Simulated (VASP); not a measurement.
# TiC12 (P6/mmm) in VASP: a series of runs, part 2 of 2

VASP 6.6.1.

## Step 3: Relaxation of cell and atoms, PBE+D3(BJ)

The input, INCAR:

```
SYSTEM = TiC12
  ALGO = Normal
  EDIFF = 1E-7
  EDIFFG = -0.04
  ENCUT = 600
  GGA = PE
  IBRION = 2
  ISIF = 3
  ISMEAR = 0
  IVDW = 12
  LASPH = .True.
  LCHARG = .False.
  LREAL = .False.
  LWAVE = .False.
  NELM = 80
  NSW = 90
  PREC = Accurate
  SIGMA = 0.1
```

The input, KPOINTS:

```
k-points
0
Gamma
  6 6 4
  0 0 0
```

The input, POSCAR:

```
TiC12
1.0
    4.3026803145      0.0000000000      0.0000000000
   -2.1513401572      3.7262304567      0.0000000000
    0.0000000000      0.0000000000      7.0642074825
Ti C
1 12
Direct
    0.0000000000      0.0000000000      0.0000000000
    0.0000000000      0.6676266565      0.7358300974
    0.6676266565      0.0000000000      0.7358300974
    0.3323733435      0.3323733435      0.7358300974
    0.6676266565      0.6676266565      0.7358300974
    0.3323733435      0.0000000000      0.7358300974
    0.0000000000      0.3323733435      0.7358300974
    0.0000000000      0.6676266565      0.2641699026
    0.6676266565      0.0000000000      0.2641699026
    0.3323733435      0.3323733435      0.2641699026
    0.6676266565      0.6676266565      0.2641699026
    0.3323733435      0.0000000000      0.2641699026
    0.0000000000      0.3323733435      0.2641699026
```

Potentials or basis: VASP PAW PBE potentials, release 64 (Ti_sv, C).

The run is started by

```bash
cat potpaw_PBE.64/Ti_sv/POTCAR potpaw_PBE.64/C/POTCAR > POTCAR
mpirun -np 1 vasp_std > vasp.out
```

OUTCAR:

```text
SYSTEM = TiC12
   EDIFF = 1E-7
   EDIFFG = -0.04
   ENCUT = 600
   GGA = PE
   IBRION = 2
   ISIF = 3
   ISMEAR = 0
   IVDW = 12
   LASPH = .True.
   LREAL = .False.
   NELM = 80
   NSW = 90
   PREC = Accurate
 IVDW          = 12

 ion  position               nearest neighbor table
   1  0.000  0.000  0.000-   2 2.35   7 2.35   8 2.35  13 2.35   6 2.35   9 2.35  12 2.35   3 2.35
                            10 2.35  11 2.35   4 2.35   5 2.35
   2  0.000  0.668  0.736-   5 1.43   6 1.43   7 1.44   1 2.35
   3  0.668  0.000  0.736-   5 1.43   7 1.43   6 1.44   1 2.35
   4  0.332  0.332  0.736-   6 1.43   7 1.43   5 1.44   1 2.35
   5  0.668  0.668  0.736-   3 1.43   2 1.43   4 1.44   1 2.35
   6  0.332  0.000  0.736-   4 1.43   2 1.43   3 1.44   1 2.35
   7  0.000  0.332  0.736-   4 1.43   3 1.43   2 1.44   1 2.35
   8  0.000  0.668  0.264-  11 1.43  12 1.43  13 1.44   1 2.35
   9  0.668  0.000  0.264-  11 1.43  13 1.43  12 1.44   1 2.35
  10  0.332  0.332  0.264-  12 1.43  13 1.43  11 1.44   1 2.35
  11  0.668  0.668  0.264-   9 1.43   8 1.43  10 1.44   1 2.35
  12  0.332  0.000  0.264-  10 1.43   8 1.43   9 1.44   1 2.35
  13  0.000  0.332  0.264-  10 1.43   9 1.43   8 1.44   1 2.35

  LATTYP: Found a hexagonal cell.
 ALAT       =     4.3026803145
 C/A-ratio  =     1.6418155582

  Lattice vectors:

 A1 = (   4.3026803145,   0.0000000000,   0.0000000000)
 A2 = (  -2.1513401572,   3.7262304567,   0.0000000000)
 A3 = (   0.0000000000,   0.0000000000,   7.0642074825)

Analysis of symmetry for initial positions (statically):
=====================================================================
 Subroutine PRICEL returns:
 Original cell was already a primitive cell.

 Routine SETGRP: Setting up the symmetry group for a
 hexagonal supercell.

 Subroutine GETGRP returns: Found 24 space group operations
 (whereof 24 operations were pure point group operations)
 out of a pool of 24 trial point group operations.

The static configuration has the point symmetry D_6h.

Analysis of symmetry for dynamics (positions and initial velocities):
=====================================================================
 Subroutine PRICEL returns:
 Original cell was already a primitive cell.

 Routine SETGRP: Setting up the symmetry group for a
 hexagonal supercell.

[... 122 lines left out ...]
   EDIFF  = 0.1E-06   stopping-criterion for ELM
   LREAL  =      F    real-space projection
   EDIFFG = -.4E-01   stopping-criterion for IOM
   NSW    =     90    number of steps for IOM
   IBRION =      2    ionic relax: 0-MD 1-quasi-New 2-CG
   NFREE  =      1    steps in history (QN), initial steepest desc. (CG)
   ISIF   =      3    stress and relaxation
   ISYM   =      2    0-nonsym 1-usesym 2-fastsym
   POTIM  = 0.5000    time-step for ionic-motion
   TEBEG  =    0.0;   TEEND  =   0.0 temperature during run
   PSTRESS=    0.0 pullay stress
   NELECT =      60.0000    total number of electrons
   NUPDOWN=      -1.0000    fix difference up-down
   EMIN   =  10.00;   EMAX   =-10.00  energy-range for DOS
   EFERMI =   0.00;   METHOD = LEGACY
   ISMEAR =     0;   SIGMA  =   0.10  broadening in eV -4-tet -1-fermi 0-gaus
   EFERMI_NEDOS =   21; number of points for ismear=-14 and -15
   IALGO  =     38    algorithm
   IMIX   =      4    mixing-type and parameters
     AMIX     =   0.40;   BMIX     =  1.00
     AMIX_MAG =   1.60;   BMIX_MAG =  1.00
  volume/ion in A,a.u.               =       8.71        58.79
  Fermi-wavevector in a.u.,A,eV,Ry     =   1.324650  2.503226 23.874113  1.754698
  Thomas-Fermi vector in A             =   2.454169
   LORBIT       =      0    0 simple, 1 ext, 2 COOP (PROOUT), +10 PAW based schemes
   GGA     = PE    functional components
   LHFCALC =     F    Hartree Fock is set to
   AEXX    =    0.0000 exact exchange contribution
   IVDW    =    12    specifies the selected vdW correction
   LEPSILON=     F    determine dielectric tensor
   LRPA    =     F    only Hartree local field effects (RPA)
 conjugate gradient relaxation of ions
 non-spin polarized calculation
 Gauss-broadening in eV      SIGMA  =   0.10
  energy-cutoff  :      600.00
  volume of cell :      113.26
 maximum number of plane-waves:      3801
 NGX is ok and might be reduce to    36

--------------------------------------- Ionic step        1  -------------------------------------------

 number of electron      60.0000000 magnetization

 Free energy of the ion-electron system (eV)
  ---------------------------------------------------
  ext. energy  EPLUGINS =         0.00000000
  ---------------------------------------------------
  free energy    TOTEN  =      -117.05597060 eV

  energy without entropy =     -117.02362890  energy(sigma->0) =     -117.03979975

------------------------ aborting loop because EDIFF is reached ----------------------------------------

 Edisp (eV)   -2.11846

 E8    (eV) :    -0.6889
[... 93 lines left out ...]
--------------------------------------- Ionic step        3  -------------------------------------------

 number of electron      60.0000000 magnetization

 Free energy of the ion-electron system (eV)
  ---------------------------------------------------
  ext. energy  EPLUGINS =         0.00000000
  ---------------------------------------------------
  free energy    TOTEN  =      -117.05574101 eV

  energy without entropy =     -117.02355623  energy(sigma->0) =     -117.03964862

 E-fermi :   6.9217     XC(G=0): -10.9256

 val. band max:        6.9171158495   @ k =   0.3333   0.3333   0.2500
 cond. band min:       6.9267539240   @ k =   0.1667   0.0000   0.2500
 fundamental gap:      0.0096380745
 Fermi energy:         6.9217454562

 k-point     1 :       0.0000    0.0000    0.0000
  band No.  band energies     occupation
      1     -50.6175      2.00000
      2     -27.3199      2.00000
      3     -26.8043      2.00000
      4     -26.8043      2.00000
      5     -13.7276      2.00000
      6     -13.3561      2.00000
[... 873 lines left out ...]
  FREE ENERGIE OF THE ION-ELECTRON SYSTEM (eV)
  ---------------------------------------------------
  free  energy   TOTEN  =      -119.1746357850 eV

  energy  without entropy=     -119.1424510087  energy(sigma->0) =     -119.15854340

 reached required accuracy - stopping structural energy minimisation
```

OSZICAR:

```text
N       E                     dE             d eps       ncg     rms          rms(c)
DAV:   1     0.549911761359E+03    0.54991E+03   -0.32610E+04  1554   0.182E+03
DAV:   2    -0.665140630522E+02   -0.61643E+03   -0.59542E+03  1871   0.440E+02
DAV:   3    -0.127323243840E+03   -0.60809E+02   -0.58923E+02  2154   0.139E+02
[... 29 lines left out ...]
DAV:   4    -0.117055743527E+03    0.71782E-04   -0.40989E-04  1731   0.108E-01    0.127E-02
DAV:   5    -0.117055741191E+03    0.23356E-05   -0.42388E-05  1840   0.372E-02    0.685E-03
DAV:   6    -0.117055741163E+03    0.27982E-07   -0.22468E-06  2094   0.796E-03    0.236E-03
DAV:   7    -0.117055741034E+03    0.12947E-06   -0.40040E-07  1616   0.344E-03    0.112E-03
DAV:   8    -0.117055741008E+03    0.25992E-07   -0.48642E-08   985   0.169E-03
   3 F= -.11917464E+03 E0= -.11915854E+03  d E =-.203634E-03
```

Run time: 1.9 min. Hardware: 1 thread of Intel Xeon 6975P-C (Granite Rapids), shared host; peak memory 0.33 GiB.

Results:

```
Free energy                           : -119.1746 eV
Relaxed volume                        : 8.71 Å³/atom
Relaxed cell                          : a = 4.303 Å, b = 4.303 Å, c = 7.063 Å, α = 90.00°, β = 90.00°, γ = 120.00°
Space group after relaxing (to 0.1 Å) : P6/mmm (No. 191)
Energy gained by relaxing             : 0.0 meV/atom
Ionic steps                           : 3
Pressure after relaxing               : -0.1 GPa
Largest force after relaxing          : 0.018 eV/Å
Band gap on the k mesh                : zero (bands 30 and 31 overlap by 1.63 eV)
Dispersion energy per atom            : -0.163 eV
```

Forces on the atoms (eV/Å):
```
Ti   0.000  0.000  0.000
C   -0.005  0.009 -0.015
C    0.010  0.000 -0.015
C   -0.005 -0.009 -0.015
C    0.005  0.009 -0.015
C   -0.010  0.000 -0.015
C    0.005 -0.009 -0.015
C   -0.005  0.009  0.015
C    0.010  0.000  0.015
C   -0.005 -0.009  0.015
C    0.005  0.009  0.015
C   -0.010  0.000  0.015
C    0.005 -0.009  0.015
```

Step by step:
```csv
step,energy change (eV),largest force (eV/Å),pressure (GPa),volume (Å³)
1,0.0000,0.0463,-0.07,113.26
2,0.0010,0.1418,-0.15,113.19
3,-0.0002,0.0183,-0.10,113.24
```

Final structure:
```xyz
13
Lattice="4.3028 0.0000 0.0000 -2.1514 3.7263 0.0000 0.0000 0.0000 7.0627" Properties=species:S:1:pos:R:3 pbc="T T T"
Ti    0.0000    0.0000    0.0000
C    -1.4360    2.4872    5.1967
C     0.7206    3.7263    5.1967
C     0.7154    1.2391    5.1967
C     1.4360    2.4872    5.1967
C     1.4307    0.0000    5.1967
C    -0.7154    1.2391    5.1967
C     2.8668    2.4872    1.8660
C     0.7206    3.7263    1.8660
C     0.7154    1.2391    1.8660
C     1.4360    2.4872    1.8660
C     1.4307    0.0000    1.8660
C    -0.7154    1.2391    1.8660
```

Levels at points of the mesh, in eV from the Fermi level:
```csv
k point,band 28,band 29,band 30,band 31,band 32,band 33
"(0.00, 0.00, 0.00)",-2.44,-1.95,-1.95,-0.61,-0.60,-0.60
"(0.50, 0.00, 0.00)",-3.86,-1.68,0.33,0.36,1.11,2.08
"(0.00, 0.00, 0.50)",-2.04,-1.33,-1.33,-1.29,-1.29,-0.35
"(0.50, 0.00, 0.50)",-3.50,-1.32,0.23,0.36,0.40,1.75
```

## Step 4: Relaxation of cell and atoms, PBE+D3(BJ)

This run uses another cell than the first one, of 9.15 Å³/atom.

The input, INCAR:

```
PREC = Accurate
ENCUT = 600
EDIFF = 1E-7
ISMEAR = 0
SIGMA = 0.1
LREAL = False
LASPH = True
NELM = 100
ALGO = Normal
ISIF = 3
LWAVE = False
LCHARG = False
GGA = PE
IVDW = 12
IBRION = 2
NSW = 90
EDIFFG = -0.04
```

The input, KPOINTS:

```
regular mesh
0
Gamma
  6 6 2
```

The input, POSCAR:

```
TiC12
1.0
    4.2539479900      0.0000000000      0.0000000000
   -2.1269739900      3.6840270200      0.0000000000
    0.0000000000      0.0000000000      7.5904105200
Ti C
1 12
Direct
    0.0000000000      0.0000000000      0.0000000000
    0.0000000000      0.6666666700      0.7351651500
    0.6666666700      0.0000000000      0.7351651500
    0.3333333300      0.3333333300      0.7351651500
    0.6666666700      0.6666666700      0.7351651500
    0.3333333300      0.0000000000      0.7351651500
    0.0000000000      0.3333333300      0.7351651500
    0.0000000000      0.6666666700      0.2648348500
    0.6666666700      0.0000000000      0.2648348500
    0.3333333300      0.3333333300      0.2648348500
    0.6666666700      0.6666666700      0.2648348500
    0.3333333300      0.0000000000      0.2648348500
    0.0000000000      0.3333333300      0.2648348500
```

The run is started by

```bash
cat potpaw_PBE.64/Ti_sv/POTCAR potpaw_PBE.64/C/POTCAR > POTCAR
mpirun -np 1 vasp_std > vasp.out
```

Run time: 4.4 min. Hardware: 1 thread of Intel Xeon 6975P-C (Granite Rapids), shared host; peak memory 0.33 GiB.

It converged, with:

```yaml
Free_energy: -119.1832 eV
Relaxed_volume: 8.78 Å³/atom
Relaxed_cell: a = 4.303 Å, b = 4.303 Å, c = 7.115 Å, α = 90.00°, β = 90.00°, γ = 120.00°
Space_group_after_relaxing_to_0.1_Å: P6/mmm (No. 191)
Energy_gained_by_relaxing: 24.8 meV/atom
Ionic_steps: 9
Pressure_after_relaxing: -0.1 GPa
Largest_force_after_relaxing: 0.035 eV/Å
Band_gap_on_the_k_mesh: zero (bands 30 and 31 overlap by 1.56 eV)
Dispersion_energy_per_atom: -0.162 eV
```

Forces on the atoms (eV/Å):
```
Ti   0.000  0.000  0.000
C    0.000  0.000 -0.035
C    0.000  0.000 -0.035
C    0.000  0.000 -0.035
C    0.000  0.000 -0.035
C    0.000  0.000 -0.035
C    0.000  0.000 -0.035
C    0.000  0.000  0.035
C    0.000  0.000  0.035
C    0.000  0.000  0.035
C    0.000  0.000  0.035
C    0.000  0.000  0.035
C    0.000  0.000  0.035
```

Stress tensor (GPa, compression positive):
```
-0.05  0.00  0.00
 0.00 -0.05  0.00
 0.00  0.00 -0.20
```

Step by step:
```tsv
step	energy change (eV)	largest force (eV/Å)	pressure (GPa)	volume (Å³)
1	0.0000	0.3924	4.22	118.95
2	0.1033	0.9534	-13.38	123.05
3	-0.1336	0.3497	-3.83	120.69
4	-0.2385	0.4373	-4.78	118.45
5	-0.2421	0.5744	-4.91	118.01
6	-0.3031	0.2944	-2.49	115.95
7	-0.3220	0.0526	-0.12	114.14
8	-0.3220	0.0468	-0.01	114.06
9	-0.3223	0.0349	-0.10	114.10
```

Final structure:
```xyz
13
Lattice="4.3033 0.0000 0.0000 -2.1517 3.7268 0.0000 0.0000 0.0000 7.1146" Properties=species:S:1:pos:R:3 pbc="T T T"
Ti    0.0000    0.0000    0.0000
C     2.8671    2.4876    5.2533
C     2.8724    0.0000    5.2533
C     0.7154    1.2392    5.2533
C     1.4362    2.4876    5.2533
C    -0.7208    3.7268    5.2533
C    -0.7154    1.2392    5.2533
C     2.8671    2.4876    1.8613
C     2.8724    0.0000    1.8613
C     0.7154    1.2392    1.8613
C     1.4362    2.4876    1.8613
C    -0.7208    3.7268    1.8613
C    -0.7154    1.2392    1.8613
```

Levels at points of the mesh, in eV from the Fermi level:
```
           k point  band 27  band 28  band 29  band 30  band 31  band 32  band 33  band 34
(0.00, 0.00, 0.00)    -2.40    -2.40    -1.89    -1.89    -0.61    -0.61    -0.58     1.96
(0.50, 0.00, 0.00)    -4.11    -3.86    -1.65     0.34     0.37     1.10     2.10     2.17
(0.00, 0.00, 0.50)    -2.05    -2.05    -1.34    -1.34    -1.22    -1.22    -0.33     2.25
(0.50, 0.00, 0.50)    -4.39    -3.51    -1.32     0.30     0.37     0.41     1.78     2.01
```

Caveat: the k points lie up to 0.44 Å⁻¹ apart in the final cell, too coarse for converged energies and pressures of a metal.

## Step 5: Overview

```csv
task,cell,k mesh,cutoff (eV),gap on the mesh (eV),pressure (GPa),relaxed volume (Å³/atom),largest force (eV/Å)
single point,"a = 4.303, b = 4.303, c = 7.064 Å, angles 90.0, 90.0, 120.0°, 13 atoms, atomic positions A",6 × 6 × 4,520,none,0.3,-,0.05
relaxation of cell and atoms,"relaxed from a = 4.303, b = 4.303, c = 7.064 Å, angles 90.0, 90.0, 120.0°, 13 atoms, atomic positions A",6 × 6 × 4,600,none,-0.1,8.71,0.02
relaxation of cell and atoms,"relaxed from a = 4.254, b = 4.254, c = 7.590 Å, angles 90.0, 90.0, 120.0°, 13 atoms, atomic positions B",6 × 6 × 2,600,none,-0.1,8.78,0.03
```

Alike in all rows: level PBE+D3(BJ); potentials or basis VASP PAW PBE potentials, release 64 (Ti_sv, C); no spin polarisation; smearing gaussian 0.1 eV.

Caveats: some runs use coarse meshes.

Total energies depend on the potentials used, so only differences within one code and one set of settings carry meaning.

The gap in the log of VASP goes by the Fermi energy; the results here count the filled bands.